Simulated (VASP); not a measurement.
Write the native input for VASP 6.6.1 that does the following.

| Property | Result |
| --- | --- |
| Task | single point |
| Functional | PBE |
| Potentials or basis | VASP PAW PBE potentials, release 64 (Cd, S) |
| Cutoff | 500 eV |
| k mesh | 2 × 2 × 2 |
| Occupations | gaussian, width 0.01 eV |
| Spin | no spin polarisation |
| Dipole correction | no |
| Further INCAR settings | ALGO = Normal; EDIFF = 1e-06; NBANDS = 16 |

The structure of CdS lies in POSCAR:

```
CdS
1.0
    0.0000000000      2.9392148400      2.9392148400
    2.9392148400      0.0000000000      2.9392148400
    2.9392148400      2.9392148400      0.0000000000
Cd S
1 1
Direct
    0.0000000000      0.0000000000      0.0000000000
    0.2500000000      0.2500000000      0.2500000000
```

These files were run (other wordings do the same):

INCAR

```
SYSTEM = CdS
PREC = Accurate
ENCUT = 500
EDIFF = 1E-6
ISMEAR = 0
SIGMA = 0.01
LREAL = .False.
LASPH = .True.
NELM = 120
ALGO = Normal
ISIF = 2
LWAVE = .False.
LCHARG = .False.
GGA = PE
NBANDS = 16
GGA_COMPAT = .False.
```

KPOINTS

```
regular mesh
0
Gamma
  2 2 2
  0 0 0
```

Potentials or basis: VASP PAW PBE potentials, release 64 (Cd, S).

The run is started by

```console
$ cat potpaw_PBE.64/Cd/POTCAR potpaw_PBE.64/S/POTCAR > POTCAR
$ mpirun -np 1 vasp_std > vasp.out
```

It gave:

```
Pressure               : 4.9 GPa
Band gap on the k mesh : 0.94 eV, direct
```

Caveat: the k points lie up to 0.93 Å⁻¹ apart.

It took 10 s on 1 thread of Intel Xeon 8259CL, with other jobs on the host, peak memory 0.16 GiB.
